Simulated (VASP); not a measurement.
## GaAs: single point with HSE06

The system is GaAs.

```
CELL_PARAMETERS angstrom
-0.05304 2.83671 2.83671
2.83671 -0.05304 2.83671
2.83671 2.83671 -0.05304
ATOMIC_POSITIONS crystal
Ga 0.99884 0.99884 0.99884
As 0.25116 0.25116 0.25116
```

This cell differs from its parent crystal: epitaxial 111 strain +2.0%.

```
Program                            : VASP 6.6.1
Task                               : single point
Functional                         : HSE06
Potentials or basis                : VASP PAW PBE potentials, release 64 (Ga_d, As)
Cutoff                             : 520 eV
k mesh                             : 6 × 6 × 6
Occupations                        : fermi-dirac, width 0.02 eV
Spin                               : no spin polarisation
Dipole correction                  : no
Grid for exact exchange (PRECFOCK) : Normal
Further INCAR settings             : ALGO = Normal; EDIFF = 1e-07; NBANDS = 16
Share of exact exchange            : 0.25
Screening parameter                : 0.2079 1/Å
```

```json
{"Pressure": "-1.7 GPa", "Band gap on the k mesh": "0.96 eV"}
```

Forces in eV/Å, atoms in the order of the input:
```
Ga  -0.002 -0.002 -0.002
As   0.002  0.002  0.002
```

Stress tensor (GPa, compression positive):
```
-1.69  1.06  1.06
 1.06 -1.69  1.06
 1.06  1.06 -1.69
```

Levels at points of the mesh, in eV from the valence-band top:
```
           k point  band 5  band 6  band 7  band 8  band 9  band 10  band 11  band 12  band 13  band 14
(0.00, 0.00, 0.00)  -17.37  -13.79   -0.18   -0.18    0.00     0.96     4.30     4.30     4.65     8.33
(0.50, 0.00, 0.00)  -17.37  -12.03   -7.11   -1.28   -1.20     1.61     5.30     5.44     8.53    11.07
(0.50, 0.50, 0.00)  -17.36  -11.23   -7.31   -2.98   -2.77     1.95     2.30    10.92    11.10    11.84
(0.50, 0.50, 0.50)  -17.37  -11.88   -7.06   -1.42   -1.42     1.26     5.19     5.19     8.33    11.32
```

Wall time 61 min on 4 MPI ranks on Oxide Virtual Turin-like Processor, on a shared host, peak memory 0.27 GiB a rank.

Caveat: the cell differs from its parent crystal (epitaxial 111 strain +2.0%); the PAW data sets were made with another functional, which shifts forces and pressure a little. A k mesh can miss the band edges.
